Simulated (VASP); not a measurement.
# AlNi (Cmmm) in VASP: single point with PBE

Aim: the single point of AlNi with PBE.

All numbers are computed with VASP 6.6.1; they aren't measurements. Logs are shortened: lines on timing, memory, paths and dates and some standing lists are left out, and cuts for length are marked.

**1. The cell of the first run**

The structure is orthorhombic, space group Cmmm (No. 65). Conventional cell: a = 3.756 Å, b = 3.784 Å, c = 3.303 Å, α = 90.00°, β = 90.00°, γ = 90.00°. Within 3.4 Å of Al (site symmetry mmm) lie 8 Ni at 2.50 to 2.51 Å and 6 Al at 2.67 to 3.30 Å. Within 3.4 Å of Ni (site symmetry mmm) lie 8 Al at 2.50 to 2.51 Å and 6 Ni at 2.67 to 3.30 Å.

**2. Single point, PBE**

INCAR

```
SYSTEM = AlNi
PREC = Accurate
ENCUT = 520
EDIFF = 1E-6
ISMEAR = 0
SIGMA = 0.15
LREAL = .False.
LASPH = .True.
NELM = 100
ALGO = Fast
ISIF = 2
LWAVE = .False.
LCHARG = .False.
GGA = PE
NBANDS = 14
```

KPOINTS

```
Automatic mesh
0
Gamma
  20 20 18
  0 0 0
```

POSCAR

```
AlNi
1.0
    1.8780696935     -1.8921125388      0.0000000000
    1.8780696935      1.8921125388      0.0000000000
    0.0000000000      0.0000000000      3.3027595847
Al Ni
1 1
Direct
    0.0000000000      0.0000000000      0.0000000000
    0.5000000000      0.5000000000      0.5000000000
```

Potentials or basis: VASP PAW PBE potentials, release 64 (Al, Ni).

Run with:

```bash
> cat potpaw_PBE.64/Al/POTCAR potpaw_PBE.64/Ni/POTCAR > POTCAR
> mpirun -np 1 vasp_std > vasp.out
```

OUTCAR:

```text
SYSTEM = AlNi
   PREC = Accurate
   ENCUT = 520
   EDIFF = 1E-6
   ISMEAR = 0
   LREAL = .False.
   LASPH = .True.
   NELM = 100
   ISIF = 2
   GGA = PE

 ion  position               nearest neighbor table
   1  0.000  0.000  0.000-   2 2.50   2 2.50   2 2.50   2 2.50   2 2.51   2 2.51   2 2.51   2 2.51

   2  0.500  0.500  0.500-   1 2.50   1 2.50   1 2.50   1 2.50   1 2.51   1 2.51   1 2.51   1 2.51

  LATTYP: Found a base centered orthorhombic cell.
 ALAT       =     3.7561393870
 B/A-ratio  =     1.0074772759
 C/A-ratio  =     0.8792963318

  Lattice vectors:

 A1 = (   1.8780696935,  -1.8921125388,   0.0000000000)
 A2 = (   1.8780696935,   1.8921125388,   0.0000000000)
 A3 = (   0.0000000000,   0.0000000000,   3.3027595847)

Analysis of symmetry for initial positions (statically):
=====================================================================
 Subroutine PRICEL returns:
 Original cell was already a primitive cell.

 Routine SETGRP: Setting up the symmetry group for a
 base centered orthorhombic supercell.

 Subroutine GETGRP returns: Found  8 space group operations
 (whereof  8 operations were pure point group operations)
 out of a pool of  8 trial point group operations.

The static configuration has the point symmetry D_2h.

Analysis of symmetry for dynamics (positions and initial velocities):
=====================================================================
 Subroutine PRICEL returns:
 Original cell was already a primitive cell.

 Routine SETGRP: Setting up the symmetry group for a
 base centered orthorhombic supercell.

 Subroutine GETGRP returns: Found  8 space group operations
 (whereof  8 operations were pure point group operations)
 out of a pool of  8 trial point group operations.

The dynamic configuration has the point symmetry D_2h.

 Subroutine INISYM returns: Found  8 space group operations
 (whereof  8 operations are pure point group operations),
 and found     1 'primitive' translations

----------------------------------------------------------------------------------------

                                     Primitive cell

  volume of cell :      23.4728

  direct lattice vectors                    reciprocal lattice vectors
     1.878069694 -1.892112539  0.000000000     0.266230802 -0.264254895  0.000000000
     1.878069694  1.892112539  0.000000000     0.266230802  0.264254895  0.000000000
     0.000000000  0.000000000  3.302759585     0.000000000  0.000000000  0.302777109

  length of vectors
     2.665939916  2.665939916  3.302759585     0.375112635  0.375112635  0.302777109

  position of ions in fractional coordinates (direct lattice)
     0.000000000  0.000000000  0.000000000
     0.500000000  0.500000000  0.500000000

  ion indices of the primitive-cell ions
   primitive index   ion index
                 1           1
                 2           2

----------------------------------------------------------------------------------------

 KPOINTS: Automatic mesh

Automatic generation of k-mesh.
 Grid dimensions read from file:
 generate k-points for:   20   20   18

 Generating k-lattice:

  Cartesian coordinates                     Fractional coordinates (reciprocal lattice)
     0.013311540 -0.013212745  0.000000000     0.050000000  0.000000000  0.000000000
     0.013311540  0.013212745  0.000000000     0.000000000  0.050000000  0.000000000
     0.000000000  0.000000000  0.016820951     0.000000000  0.000000000  0.055555556

  Length of vectors
     0.018755632  0.018755632  0.016820951

  Shift w.r.t. Gamma in fractional coordinates (k-lattice)
     0.000000000  0.000000000  0.000000000

 Subroutine IBZKPT returns following result:
 ===========================================

 Found   1110 irreducible k-points:

 Following reciprocal coordinates:
            Coordinates               Weight
  0.000000  0.000000  0.000000      1.000000
  0.050000  0.000000  0.000000      4.000000
  0.100000  0.000000  0.000000      4.000000
  0.150000  0.000000  0.000000      4.000000
  0.200000  0.000000  0.000000      4.000000
  0.250000  0.000000  0.000000      4.000000
[... 16 lines left out ...]
 -0.400000  0.050000  0.000000      4.000000
 -0.350000  0.050000  0.000000      4.000000
 [... further k-points ...]
   k-points           NKPTS =   1110   k-points in BZ     NKDIM =   1110   number of bands    NBANDS=     14
   number of dos      NEDOS =    301   number of ions     NIONS =      2
   total plane-waves  NPLWV =  11200
   dimension x,y,z NGX =    20 NGY =   20 NGZ =   28
   dimension x,y,z NGXF=    40 NGYF=   40 NGZF=   56
   ions per type =               1   1
   NGX,Y,Z   is equivalent  to a cutoff of  12.47, 12.47, 14.09 a.u.
   NGXF,Y,Z  is equivalent  to a cutoff of  24.94, 24.94, 28.19 a.u.
 SYSTEM =  AlNi
   PREC   = accura    normal or accurate (medium, high low for compatibility)
   ISTART =      0    job   : 0-new  1-cont  2-samecut
   ICHARG =      2    charge: 1-file 2-atom 10-const
   ISPIN  =      1    spin polarized calculation?
   LNONCOLLINEAR =      F non collinear calculations
   LSORBIT =      F    spin-orbit coupling
   LASPH  =      T    aspherical Exc in radial PAW
   ENCUT  =  520.0 eV  38.22 Ry    6.18 a.u.   4.96  4.96  6.14*2*pi/ulx,y,z
   NELM   =    100;   NELMIN=  2; NELMDL= -5     # of ELM steps
   EDIFF  = 0.1E-05   stopping-criterion for ELM
   LREAL  =      F    real-space projection
   EDIFFG = 0.1E-04   stopping-criterion for IOM
   NSW    =      0    number of steps for IOM
   IBRION =     -1    ionic relax: 0-MD 1-quasi-New 2-CG
   NFREE  =      0    steps in history (QN), initial steepest desc. (CG)
   ISIF   =      2    stress and relaxation
   ISYM   =      2    0-nonsym 1-usesym 2-fastsym
   POTIM  = 0.5000    time-step for ionic-motion
   TEBEG  =    0.0;   TEEND  =   0.0 temperature during run
   PSTRESS=    0.0 pullay stress
   NELECT =      13.0000    total number of electrons
   NUPDOWN=      -1.0000    fix difference up-down
   EMIN   =  10.00;   EMAX   =-10.00  energy-range for DOS
   EFERMI =   0.00;   METHOD = LEGACY
   ISMEAR =     0;   SIGMA  =   0.15  broadening in eV -4-tet -1-fermi 0-gaus
   EFERMI_NEDOS =   21; number of points for ismear=-14 and -15
   IALGO  =     68    algorithm
   IMIX   =      4    mixing-type and parameters
     AMIX     =   0.40;   BMIX     =  1.00
     AMIX_MAG =   1.60;   BMIX_MAG =  1.00
  volume/ion in A,a.u.               =      11.74        79.20
  Fermi-wavevector in a.u.,A,eV,Ry     =   1.344417  2.540580 24.591955  1.807458
  Thomas-Fermi vector in A             =   2.472413
   LORBIT       =      0    0 simple, 1 ext, 2 COOP (PROOUT), +10 PAW based schemes
   GGA     = PE    functional components
   LHFCALC =     F    Hartree Fock is set to
   AEXX    =    0.0000 exact exchange contribution
   IVDW    =     0    specifies the selected vdW correction
   LEPSILON=     F    determine dielectric tensor
   LRPA    =     F    only Hartree local field effects (RPA)
 non-spin polarized calculation
 RMM-DIIS sequential band-by-band and
 Gauss-broadening in eV      SIGMA  =   0.15
  energy-cutoff  :      520.00
  volume of cell :       23.47
 maximum number of plane-waves:       653
   NGX =  9   NGY =  9   NGZ = 13

 number of electron      12.9999985 magnetization

 Free energy of the ion-electron system (eV)
  ---------------------------------------------------
  ext. energy  EPLUGINS =         0.00000000
  ---------------------------------------------------
  free energy    TOTEN  =       -10.41011440 eV

  energy without entropy =      -10.39797444  energy(sigma->0) =      -10.40404442

 E-fermi :  10.2883     XC(G=0): -12.1398

 val. band max:       10.2881162781   @ k =  -0.4500   0.3500   0.1667
 cond. band min:      10.2900103464   @ k =  -0.4000   0.0500   0.1667
 fundamental gap:      0.0018940682
 Fermi energy:        10.2882890501

 k-point     1 :       0.0000    0.0000    0.0000
  band No.  band energies     occupation
      1      -1.0434      2.00000
      2       6.7044      2.00000
      3       7.0111      2.00000
      4       8.6136      2.00000
      5       8.6320      2.00000
      6       9.0869      2.00000
      7      11.4168      0.00000
      8      16.1734      0.00000
      9      18.5874      0.00000
     10      18.6248      0.00000
     11      19.2641      0.00000
     12      25.7973      0.00000
     13      30.4407      0.00000
     14      30.4511      0.00000

 k-point     2 :       0.0500    0.0000    0.0000
  band No.  band energies     occupation
      1      -0.9899      2.00000
      2       6.7240      2.00000
      3       7.0198      2.00000
      4       8.5581      2.00000
      5       8.6276      2.00000
      6       9.0667      2.00000
      7      11.5217      0.00000
      8      16.1626      0.00000
      9      17.5702      0.00000
     10      18.6672      0.00000
     11      20.1603      0.00000
     12      26.0752      0.00000
     13      29.3901      0.00000
     14      30.4603      0.00000

 k-point     3 :       0.1000    0.0000    0.0000
  band No.  band energies     occupation
      1      -0.8297      2.00000
      2       6.7802      2.00000
      3       7.0424      2.00000
      4       8.3940      2.00000
      5       8.6368      2.00000
      6       9.0089      2.00000
      7      11.8118      0.00000
      8      15.8492      0.00000
      9      16.5388      0.00000
     10      18.8484      0.00000
     11      21.0671      0.00000
     12      26.8929      0.00000
     13      27.8645      0.00000
     14      30.5244      0.00000
[... 324 lines left out ...]
 k-point    23 :      -0.4000    0.0500    0.0000
  band No.  band energies     occupation
      1       2.2610      2.00000
      2       5.6109      2.00000
      3       7.2743      2.00000
      4       7.4101      2.00000
      5       8.4052      2.00000
      6       8.7171      2.00000
      7      10.3384      0.63688
      8      15.5627      0.00000
      9      17.3169      0.00000
     10      19.9821      0.00000
     11      21.3013      0.00000
     12      22.6023      0.00000
     13      25.0190      0.00000
     14      26.3798      0.00000

 k-point    24 :      -0.3500    0.0500    0.0000
  band No.  band energies     occupation
      1       1.5324      2.00000
      2       6.2819      2.00000
      3       7.3332      2.00000
      4       7.3889      2.00000
      5       8.4765      2.00000
      6       8.7000      2.00000
      7      10.6931      0.00014
      8      14.8184      0.00000
      9      17.1000      0.00000
     10      20.6018      0.00000
     11      21.0736      0.00000
     12      23.0308      0.00000
     13      25.9891      0.00000
     14      26.2947      0.00000

 [... further k-points ...]

------------------------ aborting loop because EDIFF is reached ----------------------------------------

  FORCE on cell =-STRESS in cart. coord.  units (eV):
  Direction    XX          YY          ZZ          XY          YZ          ZX
  --------------------------------------------------------------------------------------
  -------------------------------------------------------------------------------------
  Total        1.5821686      1.4096966     -0.0153211      0.0000000      0.0000000      0.0000000
  in kB      107.9935278     96.2211663     -1.0457673      0.0000000      0.0000000      0.0000000
  external PRESSURE =      67.7229756 kB  Pullay stress =       0.0000000 kB

 VOLUME and BASIS-vectors are now :
 -----------------------------------------------------------------------------
  energy-cutoff  :      520.00
  volume of cell :       23.47
      direct lattice vectors                 reciprocal lattice vectors
     1.878069694 -1.892112539  0.000000000     0.266230802 -0.264254895  0.000000000
     1.878069694  1.892112539  0.000000000     0.266230802  0.264254895  0.000000000
     0.000000000  0.000000000  3.302759585     0.000000000  0.000000000  0.302777109

 POSITION                                       TOTAL-FORCE (eV/Angst)
 -----------------------------------------------------------------------------------
      0.00000      0.00000      0.00000        -0.000000      0.000000      0.000000
      1.87807      0.00000      1.65138         0.000000     -0.000000      0.000000
 -----------------------------------------------------------------------------------
    total drift:                                0.000000      0.000000      0.000000

  FREE ENERGIE OF THE ION-ELECTRON SYSTEM (eV)
  ---------------------------------------------------
  free  energy   TOTEN  =       -10.4101144028 eV

  energy  without entropy=      -10.3979744424  energy(sigma->0) =      -10.40404442
```

Wall time 6.3 min (1 thread of Oxide Virtual Turin-like, shared host); peak memory 0.43 GiB.

What came out:

- Free energy: -10.4101 eV
- Pressure: 6.8 GPa
- Band gap on the k mesh: zero (an odd number of electrons rules out a gap without spin polarisation)

Caveat: the stress differs along the axes, from -0 to 11 GPa.
